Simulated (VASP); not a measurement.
Write the native input for VASP 6.6.1 that does the following.

```yaml
Task: single point
Functional: PBE
Potentials_or_basis: VASP PAW PBE potentials, release 64 (Ge_d)
Cutoff: 410 eV
k_mesh: 12 × 12 × 1, shifted
Occupations: gaussian, width 0.1 eV
Spin: no spin polarisation
Dipole_correction: yes
Further_INCAR_settings: ALGO = Normal; EDIFF = 1e-06; NBANDS = 21; ISYM = 0; NELMDL = -8
```

The structure of Ge lies in POSCAR:

```
Ge
1.0
    3.9210000000      0.0000000000      0.0000000000
   -1.9605000000      3.3956856082      0.0000000000
    0.0000000000      0.0000000000     28.0000000000
Ge
2
Direct
    0.3333333333      0.6666666667      0.5000000000
    0.6666666667      0.3333333333      0.5000000000
```

The input as run:

INCAR

```
SYSTEM = Ge
PREC = Accurate
ENCUT = 410
EDIFF = 1E-6
ISMEAR = 0
SIGMA = 0.1
LREAL = .False.
LASPH = .True.
NELM = 120
ALGO = Normal
ISIF = 2
LWAVE = .False.
LCHARG = .False.
LDIPOL = .True.
IDIPOL = 3
DIPOL = 0.5 0.5 0.500
GGA = PE
ISYM = 0
NBANDS = 21
GGA_COMPAT = .False.
NELMDL = -8
```

KPOINTS

```
Automatic mesh
0
Gamma
  12 12 1
  0.5 0.5 0
```

Potentials or basis: VASP PAW PBE potentials, release 64 (Ge_d).

Run with:

```sh
$ cat potpaw_PBE.64/Ge_d/POTCAR > POTCAR
$ mpirun -np 1 vasp_std > vasp.out
```

It gave:

| Item | Value |
| --- | --- |
| Band gap on the k mesh | 0.43 eV (least direct gap 0.62 eV) |

It took 45 min on 1 thread of Oxide Virtual Turin-like Processor, with other jobs on the host, peak memory 1 GiB.
